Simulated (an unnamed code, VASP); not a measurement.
# Ta4O in VASP and in the unnamed code

INCAR

```
SYSTEM = Ta4O
  ALGO = Normal
  EDIFF = 1E-6
  ENCUT = 520
  GGA = PS
  ISIF = 2
  ISMEAR = 0
  LASPH = .True.
  LCHARG = .False.
  LREAL = .False.
  LWAVE = .False.
  NBANDS = 33
  NELM = 80
  PREC = Accurate
  SIGMA = 0.15
```

File KPOINTS:

```
k-points
0
Gamma
  16 16 8
  0 0 0
```

Contents of POSCAR:

```
Ta4O
1.0
    3.2549289296      0.0000000000      0.0000000000
    0.0000000000      3.2549289296      0.0000000000
    0.0000000000      0.0000000000      7.1448681512
Ta O
4 1
Direct
    0.0000000000      0.0000000000      0.5000000000
    0.5000000000      0.5000000000      0.7827832025
    0.5000000000      0.5000000000      0.2172167975
    0.0000000000      0.0000000000      0.0000000000
    0.5000000000      0.5000000000      0.5000000000
```

Input for the unnamed code:

```yaml
crystal:
  lattice:
    - [3.2549289296, 0.0, 0.0]
    - [0.0, 3.2549289296, 0.0]
    - [0.0, 0.0, 7.1448681512]
  atoms:
    - { symbol: Ta, position: [0.0, 0.0, 0.5] }
    - { symbol: Ta, position: [0.5, 0.5, 0.7827832025] }
    - { symbol: Ta, position: [0.5, 0.5, 0.2172167975] }
    - { symbol: Ta, position: [0.0, 0.0, 0.0] }
    - { symbol: O, position: [0.5, 0.5, 0.5] }
basis:
  ecutwfc: 420
kpoints:
  mp_grid: { grid: [16, 16, 8] }
hamiltonian:
  xc: pbesol
scf:
  occupations: { method: gaussian, width: 0.15 }
output:
  forces: true
  stress: true
  eigenvalues: true
```

Alike in both runs: task single point; functional PBEsol; k mesh 16 × 16 × 8; occupations gaussian, width 0.15 eV; no spin polarisation.

```csv
,VASP,unnamed code
version,VASP 6.6.1,unnamed code
potentials or method,"VASP PAW PBE potentials, release 64 (Ta_pv, O)","scalar-relativistic, plane waves, PAW"
plane-wave cutoff (eV),520,420
valence electrons in the cell,50,58
```

|  | VASP | unnamed code | unnamed code less VASP |
| --- | --- | --- | --- |
| gap on the k mesh at the Fermi level (eV) | none | none | - |
| pressure (GPa) | 2.3 | 1.9 | -0.39 |
| traceless stress, the component that is largest in VASP (GPa) | 7.46 | 7.26 | -0.206 |
| rms of the force components (eV/Å) | 0.210 | 0.192 | -0.0184 |

VASP's potentials were made for PBE, not for PBEsol. Atom by atom the forces differ by 0.018 eV/Å (rms over components). A gap of «none» marks a metal or a gap that the smearing closes. With one functional, cell and mesh, what is left measures potentials, basis and numerics. VASP's potentials hold 50 valence electrons a cell and the unnamed code's 58, so a difference there can come from the potentials and not from the codes.

Spin-orbit coupling is off throughout.

Cost of the runs:

|  | VASP | unnamed code |
| --- | --- | --- |
| wall time | not given | 15 s |
| run on | 1 core | 1 thread |
| processor | Intel Xeon 6975P-C (Granite Rapids) | Intel Xeon 6975P-C (Granite Rapids) |
| launch command | `mpirun -np 1 vasp_std > vasp.out` | `dft run input.yaml --threads 1 --pin off --max-ram 2560MiB --backend cpu --events-out ev --progress --plain --runs-dir out` |

Each run was timed once on a shared host, so it is rough. A time includes anything else that the run computed. The unnamed code was a development build. These times show the scale of the cost.
